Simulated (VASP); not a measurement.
# Si2Ni: relaxation of cell and atoms with LDA

Si2Ni:

```
CELL_PARAMETERS angstrom
0.00000 2.69316 2.69316
2.69316 0.00000 2.69316
2.69316 2.69316 0.00000
ATOMIC_POSITIONS crystal
Si 0.25000 0.25000 0.25000
Si 0.75000 0.75000 0.75000
Ni 0.00000 0.00000 0.00000
```

```
Program                : VASP 6.6.1
Task                   : relaxation of cell and atoms
Functional             : LDA
Potentials or basis    : VASP PAW LDA potentials, release 64 (Si, Ni)
Cutoff                 : 600 eV
k mesh                 : 14 × 14 × 14
Occupations            : gaussian, width 0.1 eV
Spin                   : no spin polarisation
Dipole correction      : no
Further INCAR settings : ALGO = Normal; EDIFF = 1e-07; IBRION = 2; EDIFFG = -0.005; NSW = 100; ISIF = 3
```

| Item | Value |
| --- | --- |
| Relaxed volume | 12.79 Å³/atom |
| Relaxed cell | a = 3.786 Å, b = 3.786 Å, c = 3.786 Å, α = 60.00°, β = 60.00°, γ = 60.00° |
| Space group after relaxing (to 0.1 Å) | Fm-3m (No. 225) |
| Energy gained by relaxing | 2.2 meV/atom |
| Ionic steps | 3 |
| Pressure after relaxing | 0.0 GPa |
| Band gap on the k mesh | zero (bands 9 and 10 overlap by 2.16 eV) |

Step by step:
| step | energy change (eV) | largest force (eV/Å) | pressure (GPa) | volume (Å³) |
| --- | --- | --- | --- | --- |
| 1 | 0.0000 | 0.0000 | -2.91 | 39.07 |
| 2 | -0.0013 | 0.0000 | 2.75 | 37.75 |
| 3 | -0.0065 | 0.0000 | -0.01 | 38.36 |

Final structure:
```yaml
crystal:
  lattice:
    - [0.00000, 2.67688, 2.67688]
    - [2.67688, 0.00000, 2.67688]
    - [2.67688, 2.67688, 0.00000]
  atoms:
    - { symbol: Si, position: [0.25000, 0.25000, 0.25000] }
    - { symbol: Si, position: [0.75000, 0.75000, 0.75000] }
    - { symbol: Ni, position: [0.00000, 0.00000, 0.00000] }
```

Levels at points of the mesh, in eV from the Fermi level:
| k point | band 5 | band 6 | band 7 | band 8 | band 9 | band 10 | band 11 | band 12 | band 13 |
| --- | --- | --- | --- | --- | --- | --- | --- | --- | --- |
| (0.00, 0.00, 0.00) | -3.74 | -3.74 | -0.20 | 1.70 | 1.70 | 1.70 | 2.19 | 2.19 | 2.19 |
| (0.50, 0.00, 0.00) | -3.95 | -3.56 | -3.56 | -1.54 | -1.54 | 1.73 | 1.79 | 1.79 | 2.68 |
| (0.50, 0.50, 0.00) | -4.67 | -3.85 | -3.85 | -3.65 | -3.32 | -0.46 | 1.28 | 7.73 | 8.41 |

It took 2.5 min on 1 thread of Intel(R) Xeon(R) Processor (Emerald Rapids) (shared host), peak memory 0.2 GiB.

Spin polarisation is off, so any magnetic state and its effect on volume and gap are missing.
